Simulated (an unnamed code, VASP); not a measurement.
# CeO2 in VASP and in the unnamed code

INCAR

```
SYSTEM = CeO2
PREC = Accurate ; ENCUT = 520
EDIFF = 1E-6 ; ISMEAR = 0
SIGMA = 0.02 ; LREAL = .False.
LASPH = .True. ; NELM = 60
ALGO = Normal ; ISIF = 2
LWAVE = .False. ; LCHARG = .False.
GGA = PE ; NBANDS = 19
```

The input KPOINTS:

```
regular mesh
0
Gamma
  8 8 8
  0 0 0
```

File POSCAR:

```
CeO2
1.0
    0.0000000000      2.7591970627      2.7591970627
    2.7591970627      0.0000000000      2.7591970627
    2.7591970627      2.7591970627      0.0000000000
Ce O
1 2
Direct
    0.0000000000      0.0000000000      0.0000000000
    0.2500000000      0.2500000000      0.2500000000
    0.7500000000      0.7500000000      0.7500000000
```

Input for the unnamed code:

```yaml
crystal:
  lattice:
    - [0.0, 2.7591970627, 2.7591970627]
    - [2.7591970627, 0.0, 2.7591970627]
    - [2.7591970627, 2.7591970627, 0.0]
  atoms:
    - { symbol: Ce, position: [0.0, 0.0, 0.0] }
    - { symbol: O, position: [0.25, 0.25, 0.25] }
    - { symbol: O, position: [0.75, 0.75, 0.75] }
basis: {}
kpoints:
  mp_grid: { grid: [8, 8, 8] }
hamiltonian:
  xc: pbe
  pseudopotentials: { kind: all_electron, lapw: {} }
scf:
  occupations: { method: gaussian, width: 0.02 }
output:
  forces: true
  stress: true
  eigenvalues: true
```

Alike in both runs: task single point; functional PBE; k mesh 8 × 8 × 8; occupations gaussian, width 0.02 eV; no spin polarisation.

|  | VASP | unnamed code |
| --- | --- | --- |
| version | VASP 6.6.1 | unnamed code |
| potentials or method | VASP PAW PBE potentials, release 64 (Ce, O), cutoff 520 eV | scalar-relativistic, all-electron LAPW |

The unnamed code gave:

* gap on the k mesh at the Fermi level (eV): 1.83
* least direct gap on the mesh (eV): 1.93
* pressure (GPa): -4.8

Which values does VASP return?

gap on the k mesh at the Fermi level (eV): 1.78; least direct gap on the mesh (eV): 1.87; pressure (GPa): -4.8.

The unnamed code ran all-electron here, and VASP with PAW potentials.

Spin-orbit coupling is off throughout.

How long it took:

- unnamed code: 23 s of wall time on 1 thread of an AMD EPYC 7R43 (Zen 3), started by `dft run input.yaml --threads 1 --pin off --max-ram 3072MiB --backend cpu --events-out ev --progress --plain --runs-dir out`.

Each time is that of a single run on a shared host, so it is rough. A run may also have computed things that aren't shown. The unnamed code was a development build.
